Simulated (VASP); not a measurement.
Pd: single point with PBE

Pd:

```
Pd
1.0
     0.00000    1.97654    1.97654
     1.97654    0.00000    1.97654
     1.97654    1.97654    0.00000
Pd
1
Direct
  0.00000 0.00000 0.00000
```

```json
{
 "Program": "VASP 6.6.1",
 "Task": "single point",
 "Functional": "PBE",
 "Potentials or basis": "VASP PAW PBE potentials, release 64 (Pd)",
 "Cutoff": "500 eV",
 "k mesh": "18 × 18 × 18",
 "Occupations": "gaussian, width 0.05 eV",
 "Spin": "no spin polarisation",
 "Dipole correction": "no",
 "Further INCAR settings": "ALGO = Normal; EDIFF = 1e-06; NBANDS = 11"
}
```

| Item | Value |
| --- | --- |
| Pressure | -1.6 GPa |
| Band gap on the k mesh | zero (bands 5 and 6 overlap by 1.46 eV) |

Levels at points of the mesh, in eV from the Fermi level:
| k point | band 2 | band 3 | band 4 | band 5 | band 6 | band 7 | band 8 | band 9 |
| --- | --- | --- | --- | --- | --- | --- | --- | --- |
| (0.00, 0.00, 0.00) | -2.63 | -2.63 | -2.63 | -1.13 | -1.13 | 17.17 | 21.69 | 21.69 |
| (0.50, 0.00, 0.00) | -2.67 | -2.67 | -0.02 | -0.02 | 1.13 | 6.97 | 16.52 | 20.66 |
| (0.50, 0.50, 0.00) | -4.74 | -0.05 | 0.27 | 0.27 | 3.36 | 10.31 | 12.97 | 12.97 |

Run time: 16 s on 1 thread of Intel Xeon 8481C, with other jobs on the host, peak memory 0.15 GiB.
